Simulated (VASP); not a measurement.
**O: single point with PBE+D3(BJ)**

O:

```xyz
2
Lattice="3.0601 -1.7887 0.0123 3.0601 1.7887 0.0123 -2.5540 0.0000 3.7542" Properties=species:S:1:pos:R:3 pbc="T T T"
O    -0.2516    0.0000    0.5546
O     3.8177    0.0000    3.2241
```

```
Program                 : VASP 6.6.1
Task                    : single point
Functional              : PBE
Dispersion              : D3(BJ)
Potentials or basis     : VASP PAW PBE potentials, release 64 (O)
Cutoff                  : 520 eV
k mesh                  : 10 × 10 × 8
Occupations             : gaussian, width 0.02 eV
Spin                    : collinear spin, ferromagnetic start
Starting moments        : [0.61, 0.61] μB
Dipole correction       : no
k mesh for the DOS      : 15 × 15 × 12
Occupations for the DOS : tetrahedron
Further INCAR settings  : ALGO = Normal; EDIFF = 1e-07
```

- Net moment: 2.00 μB per cell
- Site moments: O +0.81 μB
- Valence electrons inside the program's atomic spheres: O 4.91
- Dispersion energy per atom: -0.037 eV

Levels at points of the mesh, in eV from the valence-band top:
Spin up:
```tsv
k point	band 5	band 6	band 7	band 8	band 9	band 10
(0.00, 0.00, 0.00)	-6.53	-0.36	-0.15	6.51	10.78	14.16
(0.00, 0.00, 0.50)	-6.60	-0.19	-0.06	7.00	8.29	11.99
```
Spin down:
```tsv
k point	band 3	band 4	band 5	band 6	band 7	band 8
(0.00, 0.00, 0.00)	-6.38	-4.62	-4.59	1.94	2.21	6.89
(0.00, 0.00, 0.50)	-5.73	-4.71	-4.67	2.13	2.32	7.61
```

Run time: 10 min on 1 thread of Intel(R) Xeon(R) Platinum 8259CL CPU @ 2.50GHz (Skylake/Cascade Lake), with other jobs on the host, peak memory 0.53 GiB.

Caveat: the standard files for N, O and F lose accuracy on very short bonds.
